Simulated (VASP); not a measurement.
Mg3Sb2, 5 atoms in the cell. It takes space group P-3m1 (No. 164, trigonal). Conventional cell: a = 4.612 Å, b = 4.612 Å, c = 7.292 Å, α = 90.00°, β = 90.00°, γ = 120.00°. Sb (site symmetry 3m) has 7 Mg at 2.84 to 3.17 Å within 3.7 Å. Within 4.2 Å of Mg (site symmetry -3m) lie 6 Sb at 3.17 Å and 6 Mg at 3.79 Å. Within 3.7 Å of Mg (site symmetry 3m) lie 4 Sb at 2.84 to 2.88 Å and 3 Mg at 3.27 Å.  This cell differs from its parent crystal: volume scaled by 1.02.

- Program: VASP 6.6.1
- Task: single point
- Functional: PBE
- Potentials or basis: VASP PAW PBE potentials, release 64 (Sb, Mg)
- Cutoff: 600 eV
- k mesh: 7 × 7 × 4
- Occupations: fermi-dirac, width 0.05 eV
- Spin: no spin polarisation
- Dipole correction: no
- Further INCAR settings: ALGO = Normal; EDIFF = 1e-06; NBANDS = 16

Potentials or basis: VASP PAW PBE potentials, release 64 (Sb, Mg).

Run with:

```bash
$ cat potpaw_PBE.64/Sb/POTCAR potpaw_PBE.64/Mg/POTCAR > POTCAR
$ mpirun -np 1 vasp_std > vasp.out
```

Hardware: 1 thread of Intel(R) Xeon(R) 6975P-C (Granite Rapids), with other jobs on the host.

Task: Estimate the wall time of this run.

Result: It took 46 s on 1 thread of Intel(R) Xeon(R) 6975P-C (Granite Rapids), with other jobs on the host, peak memory 0.31 GiB. Counts: scf iterations 13, k points 28.
